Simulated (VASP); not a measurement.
# Si16Ge (a cell with a defect) in VASP: single point with PBEsol

Aim: the single point of Si16Ge (a cell with a defect) with PBEsol.

All numbers are computed with VASP 6.6.1; they aren't measurements. Logs are shortened: lines on timing, memory, paths and dates and some standing lists are left out, and cuts for length are marked.

## 1. The cell of the first run

The cell holds a defect, 17 atoms: a = 7.679 Å, b = 7.679 Å, c = 7.679 Å, α = 60.00°, β = 60.00°, γ = 60.00°.

## 2. Single point, PBEsol

INCAR

```
  PREC = Accurate
  ENCUT = 410
  EDIFF = 1E-6
  ISMEAR = -1
  SIGMA = 0.02
  LREAL = F
  LASPH = T
  NELM = 120
  ALGO = Normal
  ISIF = 2
  LWAVE = F
  LCHARG = T
  GGA = PS
  LELF = T
  LVHAR = T
  NBANDS = 53
  GGA_COMPAT = F
```

KPOINTS

```
regular mesh
0
Gamma
  2 2 2
```

POSCAR

```
Si16Ge
1.0
    0.0000000000      5.4300000000      5.4300000000
    5.4300000000      0.0000000000      5.4300000000
    5.4300000000      5.4300000000      0.0000000000
Si Ge
16 1
Direct
    0.0583758748     -0.0190344383     -0.0195802947
    0.1353263352      0.1281449355      0.1279119705
   -0.0114626151      0.0141830571      0.4987197053
    0.1354860958      0.1279713628      0.6087802026
   -0.0112905157      0.4990365562      0.0138634438
    0.1356485267      0.6093126151      0.1275146409
   -0.0111589319      0.4989204420      0.4984480663
    0.0769039595      0.6412849908      0.6409472376
    0.5136639963      0.0094949355      0.0098809392
    0.6870672192      0.1047427256      0.1042090239
    0.5137997238      0.0090927256      0.4671986188
    0.6171348987      0.1519218232      0.6154175875
    0.5139195212      0.4677044199      0.0090079190
    0.6172087477      0.6156010129      0.1516080110
    0.4511819521      0.5165198895      0.5162134438
    0.6172767956      0.6156639042      0.6155589319
    0.4644768877      0.8458941989      0.8450698895
```

Potentials or basis: VASP PAW PBE potentials, release 64 (Si, Ge_d).

On the command line:

```sh
$ cat potpaw_PBE.64/Si/POTCAR potpaw_PBE.64/Ge_d/POTCAR > POTCAR
$ mpirun -np 1 vasp_std > vasp.out
```

OUTCAR:

```text
PREC = Accurate
   ENCUT = 410
   EDIFF = 1E-6
   ISMEAR = -1
   LREAL = F
   LASPH = T
   NELM = 120
   ISIF = 2
   GGA = PS

 ion  position               nearest neighbor table
   1  0.058  0.981  0.980-  10 2.33   6 2.35   4 2.35   2 2.35  17 2.55
   2  0.135  0.128  0.128-   3 2.33   5 2.33   1 2.35   9 2.37
   3  0.989  0.014  0.499-   2 2.33   4 2.33  12 2.33   8 2.35
   4  0.135  0.128  0.609-   3 2.33   7 2.33   1 2.35  11 2.37
   5  0.989  0.499  0.014-   6 2.33   2 2.33  14 2.33   8 2.35
   6  0.136  0.609  0.128-   5 2.33   7 2.33   1 2.35  13 2.37
   7  0.989  0.499  0.498-   6 2.33   4 2.33  16 2.33   8 2.35
   8  0.077  0.641  0.641-  15 2.35   3 2.35   5 2.35   7 2.35
   9  0.514  0.009  0.010-  10 2.30   2 2.37  17 2.42  14 2.48  12 2.48
  10  0.687  0.105  0.104-  13 2.30  11 2.30   9 2.30   1 2.33
  11  0.514  0.009  0.467-  10 2.30   4 2.37  17 2.42  16 2.47  12 2.48
  12  0.617  0.152  0.615-  15 2.31   3 2.33  11 2.48   9 2.48  17 2.56
  13  0.514  0.468  0.009-  10 2.30   6 2.37  17 2.43  16 2.47  14 2.48
  14  0.617  0.616  0.152-  15 2.31   5 2.33  13 2.48   9 2.48  17 2.56
  15  0.451  0.517  0.516-  12 2.31  16 2.31  14 2.31   8 2.35
  16  0.617  0.616  0.616-  15 2.31   7 2.33  11 2.47  13 2.47  17 2.57
  17  0.464  0.846  0.845-   9 2.42  11 2.42  13 2.43   1 2.55  12 2.56  14 2.56  16 2.57

  LATTYP: Found a face centered cubic cell.
 ALAT       =    10.8600000000

  Lattice vectors:

 A1 = (   0.0000000000,   5.4300000000,   5.4300000000)
 A2 = (   5.4300000000,   0.0000000000,   5.4300000000)
 A3 = (   5.4300000000,   5.4300000000,   0.0000000000)

Analysis of symmetry for initial positions (statically):
=====================================================================
 Subroutine PRICEL returns:
 Original cell was already a primitive cell.

 Routine SETGRP: Setting up the symmetry group for a
 face centered cubic supercell.

 Subroutine GETGRP returns: Found  1 space group operations
 (whereof  1 operations were pure point group operations)
 out of a pool of 48 trial point group operations.

The static configuration has the point symmetry C_1 .

Analysis of symmetry for dynamics (positions and initial velocities):
=====================================================================
 Subroutine PRICEL returns:
 Original cell was already a primitive cell.

 Routine SETGRP: Setting up the symmetry group for a
 face centered cubic supercell.

 Subroutine GETGRP returns: Found  1 space group operations
 (whereof  1 operations were pure point group operations)
 out of a pool of 48 trial point group operations.

The dynamic configuration has the point symmetry C_1 .

[... 119 lines left out ...]
   POTIM  = 0.5000    time-step for ionic-motion
   TEBEG  =    0.0;   TEEND  =   0.0 temperature during run
   PSTRESS=    0.0 pullay stress
   NELECT =      78.0000    total number of electrons
   NUPDOWN=      -1.0000    fix difference up-down
   EMIN   =  10.00;   EMAX   =-10.00  energy-range for DOS
   EFERMI =   0.00;   METHOD = LEGACY
   ISMEAR =    -1;   SIGMA  =   0.02  broadening in eV -4-tet -1-fermi 0-gaus
   EFERMI_NEDOS =   21; number of points for ismear=-14 and -15
   IALGO  =     38    algorithm
   IMIX   =      4    mixing-type and parameters
     AMIX     =   0.40;   BMIX     =  1.00
     AMIX_MAG =   1.60;   BMIX_MAG =  1.00
  volume/ion in A,a.u.               =      18.84       127.11
  Fermi-wavevector in a.u.,A,eV,Ry     =   1.022421  1.932096 14.222785  1.045345
  Thomas-Fermi vector in A             =   2.156100
   LORBIT       =      0    0 simple, 1 ext, 2 COOP (PROOUT), +10 PAW based schemes
   GGA     = PS    functional components
   LHFCALC =     F    Hartree Fock is set to
   AEXX    =    0.0000 exact exchange contribution
   IVDW    =     0    specifies the selected vdW correction
   LEPSILON=     F    determine dielectric tensor
   LRPA    =     F    only Hartree local field effects (RPA)
 non-spin polarized calculation
  energy-cutoff  :      410.00
  volume of cell :      320.21
 maximum number of plane-waves:      6062
 NGX is ok and might be reduce to    54

 number of electron      78.0000004 magnetization

 Free energy of the ion-electron system (eV)
  ---------------------------------------------------
  ext. energy  EPLUGINS =         0.00000000
  ---------------------------------------------------
  free energy    TOTEN  =       -92.48947929 eV

  energy without entropy =      -92.47869976  energy(sigma->0) =      -92.48408952

 E-fermi :   6.7679     XC(G=0):  -9.9001

 val. band max:        6.6610776327   @ k =   0.0000   0.5000   0.0000
 cond. band min:       6.7808877705   @ k =   0.0000   0.5000   0.5000
 fundamental gap:      0.1198101378
 Fermi energy:         6.7678583685

 k-point     1 :       0.0000    0.0000    0.0000
  band No.  band energies     occupation
      1     -18.1926      2.00000
      2     -18.1924      2.00000
      3     -18.1809      2.00000
      4     -18.1623      2.00000
      5     -18.1615      2.00000
      6      -6.5213      2.00000
[... 421 lines left out ...]
     50      10.2119      0.00000
     51      10.3754      0.00000
 [bands above 51 left out]

------------------------ aborting loop because EDIFF is reached ----------------------------------------

  FORCE on cell =-STRESS in cart. coord.  units (eV):
  Direction    XX          YY          ZZ          XY          YZ          ZX
  --------------------------------------------------------------------------------------
  -------------------------------------------------------------------------------------
  Total        7.6704105      7.7042230      7.7514996      1.5444889     -1.5438032      1.5494774
  in kB       38.3795347     38.5487183     38.7852705      7.7279781     -7.7245475      7.7529385
  external PRESSURE =      38.5711745 kB  Pullay stress =       0.0000000 kB

 VOLUME and BASIS-vectors are now :
 -----------------------------------------------------------------------------
  energy-cutoff  :      410.00
  volume of cell :      320.21
      direct lattice vectors                 reciprocal lattice vectors
     0.000000000  5.430000000  5.430000000    -0.092081031  0.092081031  0.092081031
     5.430000000  0.000000000  5.430000000     0.092081031 -0.092081031  0.092081031
     5.430000000  5.430000000  0.000000000     0.092081031  0.092081031 -0.092081031

 POSITION                                       TOTAL-FORCE (eV/Angst)
 -----------------------------------------------------------------------------------
     10.65032      5.64066      5.64362         0.079973     -0.079730     -0.079348
      1.39039      1.42938      1.43065        -0.035819     -0.002376     -0.003087
      2.78506      8.07581      5.44477        -0.029248      0.029004      0.028961
      4.00056      4.04137      1.43057         0.003124      0.034798     -0.003650
      2.78505      5.44397      8.07846        -0.028791      0.028090      0.027615
      4.00097      1.42898      4.04514         0.004243     -0.003935      0.033039
[... 9 lines left out ...]
      6.68554      6.69430      6.69487        -0.021868      0.027670      0.027106
      9.18194      7.11084      7.11532         0.268704     -0.270989     -0.271678
 -----------------------------------------------------------------------------------
    total drift:                                0.000123     -0.000104     -0.000090

  FREE ENERGIE OF THE ION-ELECTRON SYSTEM (eV)
  ---------------------------------------------------
  free  energy   TOTEN  =       -92.4894792862 eV

  energy  without entropy=      -92.4786997597  energy(sigma->0) =      -92.48408952
```

OSZICAR:

```text
N       E                     dE             d eps       ncg     rms          rms(c)
DAV:   1     0.353377929314E+03    0.35338E+03   -0.25824E+04   989   0.138E+03
DAV:   2    -0.356923179201E+02   -0.38907E+03   -0.36265E+03   952   0.331E+02
DAV:   3    -0.911603754597E+02   -0.55468E+02   -0.52791E+02  1013   0.944E+01
DAV:   4    -0.942459897673E+02   -0.30856E+01   -0.30310E+01  1080   0.267E+01
DAV:   5    -0.943500661521E+02   -0.10408E+00   -0.10370E+00  1048   0.449E+00    0.145E+01
DAV:   6    -0.930416546466E+02    0.13084E+01   -0.80171E-01  1024   0.312E+00    0.862E+00
DAV:   7    -0.924890803813E+02    0.55257E+00   -0.13222E+00  1008   0.350E+00    0.636E-01
DAV:   8    -0.924886592189E+02    0.42116E-03   -0.10626E-01  1032   0.154E+00    0.382E-01
DAV:   9    -0.924893283285E+02   -0.66911E-03   -0.63540E-03  1096   0.332E-01    0.196E-01
DAV:  10    -0.924894385367E+02   -0.11021E-03   -0.82647E-04  1000   0.121E-01    0.814E-02
DAV:  11    -0.924894788799E+02   -0.40343E-04   -0.89663E-05  1072   0.376E-02    0.188E-02
DAV:  12    -0.924894795858E+02   -0.70590E-06   -0.15614E-05  1080   0.166E-02    0.794E-03
DAV:  13    -0.924894792862E+02    0.29967E-06   -0.18028E-06   760   0.591E-03
   1 F= -.92489479E+02 E0= -.92484090E+02  d E =-.107795E-01
```

Wall time 3.2 min (1 thread of Intel Xeon 8481C, shared host); peak memory 0.4 GiB.

Results:

```yaml
Free_energy: -92.4895 eV
Pressure: 3.9 GPa
Largest_force: 0.468 eV/Å
Band_gap_on_the_k_mesh: zero (bands 39 and 40 overlap by 0.17 eV)
```

Forces in eV/Å, atoms in the order of the input:
```
Si   0.080 -0.080 -0.079
Si  -0.036 -0.002 -0.003
Si  -0.029  0.029  0.029
Si   0.003  0.035 -0.004
Si  -0.029  0.028  0.028
Si   0.004 -0.004  0.033
Si  -0.028  0.028  0.027
Si  -0.068  0.067  0.067
Si  -0.080  0.000  0.005
Si   0.042 -0.043 -0.046
Si   0.002  0.080  0.006
Si  -0.028  0.029  0.013
Si   0.000  0.002  0.083
Si  -0.026  0.019  0.029
Si  -0.054  0.054  0.057
Si  -0.022  0.028  0.027
Ge   0.269 -0.271 -0.272
```

Stress tensor (GPa, compression positive):
```
 3.84  0.77  0.78
 0.77  3.85 -0.77
 0.78 -0.77  3.88
```

Levels at points of the mesh, in eV from the Fermi level:
| k point | band 36 | band 37 | band 38 | band 39 | band 40 | band 41 | band 42 | band 43 |
| --- | --- | --- | --- | --- | --- | --- | --- | --- |
| (0.00, 0.00, 0.00) | -0.91 | -0.61 | -0.61 | -0.51 | -0.15 | -0.15 | 0.09 | 0.10 |
| (0.50, 0.00, 0.00) | -1.33 | -1.31 | -1.30 | -0.35 | 0.36 | 0.37 | 1.11 | 1.12 |
| (0.00, 0.50, 0.00) | -1.42 | -1.39 | -1.10 | -0.11 | 0.12 | 0.74 | 0.78 | 0.88 |
| (0.00, 0.00, 0.50) | -1.42 | -1.39 | -1.10 | -0.11 | 0.12 | 0.74 | 0.78 | 0.88 |
| (0.50, 0.50, 0.50) | -1.42 | -1.39 | -1.10 | -0.11 | 0.12 | 0.74 | 0.78 | 0.88 |
| (0.50, 0.50, 0.00) | -1.87 | -1.74 | -1.05 | 0.02 | 0.47 | 1.16 | 1.26 | 1.43 |
| (0.00, 0.50, 0.50) | -1.87 | -1.74 | -1.05 | 0.01 | 0.47 | 1.16 | 1.26 | 1.43 |
| (0.50, 0.00, 0.50) | -1.87 | -1.74 | -1.05 | 0.01 | 0.47 | 1.16 | 1.26 | 1.43 |

Caveat: the k points lie up to 0.50 Å⁻¹ apart; the PAW data sets were made with another functional, which shifts forces and pressure a little.

The gap in the log of VASP goes by the Fermi energy; the results here count the filled bands.